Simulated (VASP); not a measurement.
Runs of VASP 6.6.1 on CoSn2. Symmetry: I4/mcm, No. 140, tetragonal system. The conventional cell has a = 6.365 Å, b = 6.365 Å, c = 5.457 Å, α = 90.00°, β = 90.00°, γ = 90.00°. Within 3.6 Å of Co (site symmetry 422) lie 2 Co at 2.73 Å and 8 Sn at 2.76 Å. Within 3.6 Å of Sn (site symmetry m2m) lie 4 Co at 2.76 Å and 11 Sn at 2.84 to 3.39 Å. 

```csv
smearing,gap on the mesh (eV),pressure (GPa),largest force (eV/Å)
methfessel-paxton 0.05 eV,none,-4.2,0.88
fermi-dirac 0.2 eV,none,-3.5,0.86
methfessel-paxton 0.02 eV,none,-4.2,0.89
fermi-dirac 0.5 eV,none,(a),0.80
```

Alike in all rows: task single point; level PBEsol; potentials or basis VASP PAW PBE potentials, release 64 (Co, Sn_d); no spin polarisation; cell as given; k mesh 8 × 8 × 8; cutoff (eV) 520.

Question: Estimate the missing entries.

Answer: (a) 0.5.

Caveats: the PAW data sets were made with another functional, which shifts forces and pressure a little; spin-orbit coupling is left out, which moves the levels of the heavy elements; the run has no spin polarisation; the cell stands under tension (at least some runs); so wide a smearing shifts energies and pressures (at least some runs).

A k mesh can miss the band edges, and the runs leave out spin-orbit coupling on Sn.

A gap of «none» marks levels without a gap at the run's occupations.

Run times: 4 timed runs behind this (PBEsol single point; inputs of 6 atoms) took 3 to 3.2 min of wall time each, on one MPI rank of Intel Xeon 6975P-C (Granite Rapids). Launch command: `mpirun -np 1 vasp_std > vasp.out`. The hosts were shared, so the times are rough.
